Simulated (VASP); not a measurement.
# AcSb (P6_3/mmc) in VASP: single point with PBEsol

Aim: the single point of AcSb with PBEsol.

All numbers are computed with VASP 6.6.1; they aren't measurements. Logs are shortened: lines on timing, memory, paths and dates and some standing lists are left out, and cuts for length are marked.

### Step 1. The cell of the first run

Symmetry: P6_3/mmc, No. 194, hexagonal system. The conventional cell has a = 5.676 Å, b = 5.676 Å, c = 6.655 Å, α = 90.00°, β = 90.00°, γ = 120.00°. Ac (site symmetry -6m2) has 5 Sb at 3.28 to 3.33 Å within 4.3 Å. Within 4.3 Å of Sb (site symmetry -6m2) lie 5 Ac at 3.28 to 3.33 Å.

### Step 2. Single point, PBEsol

POSCAR reads:

```
AcSb
1.0
    5.6761557739      0.0000000000      0.0000000000
   -2.8380778869      4.9156950960      0.0000000000
    0.0000000000      0.0000000000      6.6548490558
Ac Sb
2 2
Direct
    0.6666666667      0.3333333333      0.0626023532
    0.3333333333      0.6666666667      0.5626023532
    0.6666666667      0.3333333333      0.5625976468
    0.3333333333      0.6666666667      0.0625976468
```

INCAR.step1 reads:

```
  ALGO = Normal
  EDIFF = 1E-6
  ENCUT = 520
  GGA = PS
  ISIF = 2
  ISMEAR = 0
  LASPH = True
  LCHARG = True
  LMAXMIX = 6
  LREAL = False
  LWAVE = False
  NBANDS = 24
  NELM = 100
  PREC = Accurate
  SIGMA = 0.05
```

KPOINTS.step1 reads:

```
k-points
0
Gamma
  6 6 6
```

INCAR.step2 reads:

```
  ALGO = Normal
  EDIFF = 1E-6
  ENCUT = 520
  GGA = PS
  ICHARG = 11
  ISIF = 2
  ISMEAR = -5
  LASPH = True
  LCHARG = False
  LMAXMIX = 6
  LORBIT = 10
  LREAL = False
  LWAVE = False
  NBANDS = 24
  NEDOS = 2001
  NELM = 100
  PREC = Accurate
  SIGMA = 0.05
```

KPOINTS.step2 reads:

```
k-points
0
Gamma
  9 9 9
```

Potentials or basis: VASP PAW PBE potentials, release 64 (Ac, Sb).

On the command line:

```console
cat potpaw_PBE.64/Ac/POTCAR potpaw_PBE.64/Sb/POTCAR > POTCAR
cp INCAR.step1 INCAR
cp KPOINTS.step1 KPOINTS
mpirun -np 1 vasp_std > vasp.out
cp INCAR.step2 INCAR
cp KPOINTS.step2 KPOINTS
mpirun -np 1 vasp_std > vasp.out
```

OUTCAR:

```text
EDIFF = 1E-6
   ENCUT = 520
   GGA = PS
   ICHARG = 11
   ISIF = 2
   ISMEAR = -5
   LASPH = True
   LORBIT = 10
   LREAL = False
   NELM = 100
   PREC = Accurate

 ion  position               nearest neighbor table
   1  0.667  0.333  0.063-   4 3.28   4 3.28   4 3.28   3 3.33   3 3.33
   2  0.333  0.667  0.563-   3 3.28   3 3.28   3 3.28   4 3.33   4 3.33
   3  0.667  0.333  0.563-   2 3.28   2 3.28   2 3.28   1 3.33   1 3.33
   4  0.333  0.667  0.063-   1 3.28   1 3.28   1 3.28   2 3.33   2 3.33

  LATTYP: Found a hexagonal cell.
 ALAT       =     5.6761557739
 C/A-ratio  =     1.1724218504

  Lattice vectors:

 A1 = (   5.6761557739,   0.0000000000,   0.0000000000)
 A2 = (  -2.8380778869,   4.9156950960,   0.0000000000)
 A3 = (   0.0000000000,   0.0000000000,   6.6548490558)

Analysis of symmetry for initial positions (statically):
=====================================================================
 Subroutine PRICEL returns:
 Original cell was already a primitive cell.

 Routine SETGRP: Setting up the symmetry group for a
 hexagonal supercell.

 Subroutine GETGRP returns: Found 24 space group operations
 (whereof  6 operations were pure point group operations)
 out of a pool of 24 trial point group operations.

The static configuration has the point symmetry C_3v.
 The point group associated with its full space group is D_6h.

Analysis of symmetry for dynamics (positions and initial velocities):
=====================================================================
 Subroutine PRICEL returns:
 Original cell was already a primitive cell.

 Routine SETGRP: Setting up the symmetry group for a
 hexagonal supercell.

 Subroutine GETGRP returns: Found 24 space group operations
 (whereof  6 operations were pure point group operations)
 out of a pool of 24 trial point group operations.

The dynamic configuration has the point symmetry C_3v.
 The point group associated with its full space group is D_6h.

 Subroutine INISYM returns: Found 24 space group operations
 (whereof  6 operations are pure point group operations),
 and found     1 'primitive' translations

----------------------------------------------------------------------------------------

                                     Primitive cell

  volume of cell :     185.6853

  direct lattice vectors                    reciprocal lattice vectors
     5.676155774  0.000000000  0.000000000     0.176175574  0.101715015  0.000000000
    -2.838077887  4.915695096  0.000000000     0.000000000  0.203430030  0.000000000
     0.000000000  0.000000000  6.654849056     0.000000000  0.000000000  0.150266368

  length of vectors
     5.676155774  5.676155774  6.654849056     0.203430030  0.203430030  0.150266368

  position of ions in fractional coordinates (direct lattice)
     0.666666667  0.333333333  0.062602353
     0.333333333  0.666666667  0.562602353
     0.666666667  0.333333333  0.562597647
     0.333333333  0.666666667  0.062597647

  ion indices of the primitive-cell ions
   primitive index   ion index
                 1           1
                 2           2
                 3           3
                 4           4

----------------------------------------------------------------------------------------

 KPOINTS: k-points

Automatic generation of k-mesh.
 Grid dimensions read from file:
 generate k-points for:    9    9    9

 Generating k-lattice:

  Cartesian coordinates                     Fractional coordinates (reciprocal lattice)
     0.019575064  0.011301668  0.000000000     0.111111111  0.000000000  0.000000000
     0.000000000  0.022603337  0.000000000     0.000000000  0.111111111  0.000000000
     0.000000000  0.000000000  0.016696263     0.000000000  0.000000000  0.111111111

  Length of vectors
     0.022603337  0.022603337  0.016696263

  Shift w.r.t. Gamma in fractional coordinates (k-lattice)
     0.000000000  0.000000000  0.000000000

 TETIRR: Found    699 inequivalent tetrahedra from     4374

 Subroutine IBZKPT returns following result:
 ===========================================

 Found     60 irreducible k-points:

 Following reciprocal coordinates:
            Coordinates               Weight
  0.000000  0.000000  0.000000      1.000000
  0.111111  0.000000  0.000000      6.000000
  0.222222 -0.000000  0.000000      6.000000
  0.333333 -0.000000  0.000000      6.000000
  0.444444 -0.000000  0.000000      6.000000
  0.111111  0.111111  0.000000      6.000000
[... 16 lines left out ...]
  0.333333  0.222222  0.111111     24.000000
  0.333333  0.333333  0.111111      4.000000
 [... further k-points ...]
   k-points           NKPTS =     60   k-points in BZ     NKDIM =     60   number of bands    NBANDS=     24
   number of dos      NEDOS =   2001   number of ions     NIONS =      4
   total plane-waves  NPLWV =  88200
   dimension x,y,z NGX =    42 NGY =   42 NGZ =   50
   dimension x,y,z NGXF=    84 NGYF=   84 NGZF=  100
   ions per type =               2   2
   NGX,Y,Z   is equivalent  to a cutoff of  12.30, 12.30, 12.49 a.u.
   NGXF,Y,Z  is equivalent  to a cutoff of  24.60, 24.60, 24.98 a.u.
 SYSTEM =  unknown system
   PREC   = accura    normal or accurate (medium, high low for compatibility)
   ISTART =      0    job   : 0-new  1-cont  2-samecut
   ICHARG =     11    charge: 1-file 2-atom 10-const
   ISPIN  =      1    spin polarized calculation?
   LNONCOLLINEAR =      F non collinear calculations
   LSORBIT =      F    spin-orbit coupling
   LASPH  =      T    aspherical Exc in radial PAW
   ENCUT  =  520.0 eV  38.22 Ry    6.18 a.u.  10.55 10.55 12.37*2*pi/ulx,y,z
   NELM   =    100;   NELMIN=  2; NELMDL=  0     # of ELM steps
   EDIFF  = 0.1E-05   stopping-criterion for ELM
   LREAL  =      F    real-space projection
   EDIFFG = 0.1E-04   stopping-criterion for IOM
   NSW    =      0    number of steps for IOM
   IBRION =     -1    ionic relax: 0-MD 1-quasi-New 2-CG
   NFREE  =      0    steps in history (QN), initial steepest desc. (CG)
   ISIF   =      2    stress and relaxation
   ISYM   =      2    0-nonsym 1-usesym 2-fastsym
   POTIM  = 0.5000    time-step for ionic-motion
   TEBEG  =    0.0;   TEEND  =   0.0 temperature during run
   PSTRESS=    0.0 pullay stress
   NELECT =      32.0000    total number of electrons
   NUPDOWN=      -1.0000    fix difference up-down
   EMIN   =  10.00;   EMAX   =-10.00  energy-range for DOS
   EFERMI =   0.00;   METHOD = LEGACY
   ISMEAR =    -5;   SIGMA  =   0.05  broadening in eV -4-tet -1-fermi 0-gaus
   EFERMI_NEDOS =   21; number of points for ismear=-14 and -15
   IALGO  =     38    algorithm
   IMIX   =      4    mixing-type and parameters
     AMIX     =   0.40;   BMIX     =  1.00
     AMIX_MAG =   1.60;   BMIX_MAG =  1.00
  volume/ion in A,a.u.               =      46.42       313.27
  Fermi-wavevector in a.u.,A,eV,Ry     =   0.911029  1.721596 11.292487  0.829974
  Thomas-Fermi vector in A             =   2.035261
   LORBIT       =     10    0 simple, 1 ext, 2 COOP (PROOUT), +10 PAW based schemes
   GGA     = PS    functional components
   LHFCALC =     F    Hartree Fock is set to
   AEXX    =    0.0000 exact exchange contribution
   IVDW    =     0    specifies the selected vdW correction
   LEPSILON=     F    determine dielectric tensor
   LRPA    =     F    only Hartree local field effects (RPA)
 non-spin polarized calculation
 Fermi weights with tetrahedron method with Bloechl corrections
  energy-cutoff  :      520.00
  volume of cell :      185.69
 maximum number of plane-waves:      5023
 NGX is ok and might be reduce to    42

 number of electron      31.9999997 magnetization

 Free energy of the ion-electron system (eV)
  ---------------------------------------------------
  ext. energy  EPLUGINS =         0.00000000
  ---------------------------------------------------
  free energy    TOTEN  =       -21.76846518 eV

  energy without entropy =      -21.76846518  energy(sigma->0) =      -21.76846518

 E-fermi :   4.1473     XC(G=0):  -8.3311

 val. band max:        4.1629173731   @ k =   0.0000   0.0000   0.0000
 cond. band min:       4.1389387519   @ k =   0.3333   0.3333   0.0000
 fundamental gap:     -0.0239786211
 Fermi energy:         4.1472711005

 k-point     1 :       0.0000    0.0000    0.0000
  band No.  band energies     occupation
      1     -31.3029      2.00000
      2     -31.2899      2.00000
      3     -11.1862      2.00000
      4     -11.1097      2.00000
      5     -11.1097      2.00000
      6     -11.0044      2.00000
[... 16 lines left out ...]
     23       6.9824      0.00000
     24       8.5726      0.00000

 k-point     2 :       0.1111    0.0000    0.0000
  band No.  band energies     occupation
      1     -31.3024      2.00000
      2     -31.2902      2.00000
      3     -11.1787      2.00000
      4     -11.1192      2.00000
      5     -11.1139      2.00000
      6     -11.0184      2.00000
[... 16 lines left out ...]
     23       7.1169      0.00000
     24       8.0869      0.00000

 k-point     3 :       0.2222   -0.0000    0.0000
  band No.  band energies     occupation
      1     -31.3013      2.00000
      2     -31.2910      2.00000
      3     -11.1575      2.00000
      4     -11.1428      2.00000
      5     -11.1242      2.00000
      6     -11.0532      2.00000
[... 16 lines left out ...]
     23       7.4504      0.00000
     24       7.4625      0.00000
[... 514 lines left out ...]
 k-point    23 :       0.3333    0.2222    0.1111
  band No.  band energies     occupation
      1     -31.2971      2.00000
      2     -31.2943      2.00000
      3     -11.1950      2.00000
      4     -11.1642      2.00000
      5     -11.1505      2.00000
      6     -11.0505      2.00000
[... 16 lines left out ...]
     23       7.4189      0.00000
     24       8.0869      0.00000

 k-point    24 :       0.3333    0.3333    0.1111
  band No.  band energies     occupation
      1     -31.2957      2.00000
      2     -31.2957      2.00000
      3     -11.1785      2.00000
      4     -11.1785      2.00000
      5     -11.1647      2.00000
      6     -11.0228      2.00000
[... 16 lines left out ...]
     23       7.2913      0.00000
     24       7.9940      0.00000

 [... further k-points ...]

------------------------ aborting loop because EDIFF is reached ----------------------------------------

  FORCE on cell =-STRESS in cart. coord.  units (eV):
  Direction    XX          YY          ZZ          XY          YZ          ZX
  --------------------------------------------------------------------------------------
  -------------------------------------------------------------------------------------
  Total       -0.0391838     -0.0391838     -0.1090842     -0.0000000      0.0000000      0.0000000
  in kB       -0.3380955     -0.3380955     -0.9412284     -0.0000000      0.0000000      0.0000000
  external PRESSURE =      -0.5391398 kB  Pullay stress =       0.0000000 kB

 VOLUME and BASIS-vectors are now :
 -----------------------------------------------------------------------------
  energy-cutoff  :      520.00
  volume of cell :      185.69
      direct lattice vectors                 reciprocal lattice vectors
     5.676155774  0.000000000  0.000000000     0.176175574  0.101715015  0.000000000
    -2.838077887  4.915695096  0.000000000     0.000000000  0.203430030  0.000000000
     0.000000000  0.000000000  6.654849056     0.000000000  0.000000000  0.150266368

 POSITION                                       TOTAL-FORCE (eV/Angst)
 -----------------------------------------------------------------------------------
      2.83808      1.63857      0.41661         0.000000      0.000000      0.000000
     -0.00000      3.27713      3.74403        -0.000000     -0.000000     -0.000000
      2.83808      1.63857      3.74400         0.000000     -0.000000     -0.000000
     -0.00000      3.27713      0.41658        -0.000000      0.000000      0.000000
 -----------------------------------------------------------------------------------
    total drift:                                0.000000     -0.000000      0.009312

  FREE ENERGIE OF THE ION-ELECTRON SYSTEM (eV)
  ---------------------------------------------------
  free  energy   TOTEN  =       -21.7684651799 eV

  energy  without entropy=      -21.7684651799  energy(sigma->0) =      -21.76846518

 total charge

# of ion       s       p       d       f       tot
--------------------------------------------------
    1        2.068   5.608   0.528   0.067   8.270
    2        2.068   5.608   0.528   0.067   8.270
    3        1.124   1.434   0.006   0.000   2.563
    4        1.124   1.434   0.006   0.000   2.563
--------------------------------------------------
tot          6.383  14.083   1.067   0.133  21.666
```

It took 3.1 min on 1 thread of Intel Xeon 6975P-C (Granite Rapids), shared host; peak memory 0.46 GiB.

What came out:

- Valence electrons inside the program's atomic spheres: Ac 8.27; Sb 2.56

Levels at points of the mesh, in eV from the Fermi level:
| k point | band 13 | band 14 | band 15 | band 16 | band 17 | band 18 | band 19 | band 20 |
| --- | --- | --- | --- | --- | --- | --- | --- | --- |
| (0.00, 0.00, 0.00) | -1.61 | -1.61 | -1.15 | 0.02 | 0.91 | 0.91 | 1.11 | 2.42 |

Caveat: the PAW data sets were made with another functional, which shifts forces and pressure a little; spin-orbit coupling is left out, which moves the levels of the heavy elements.
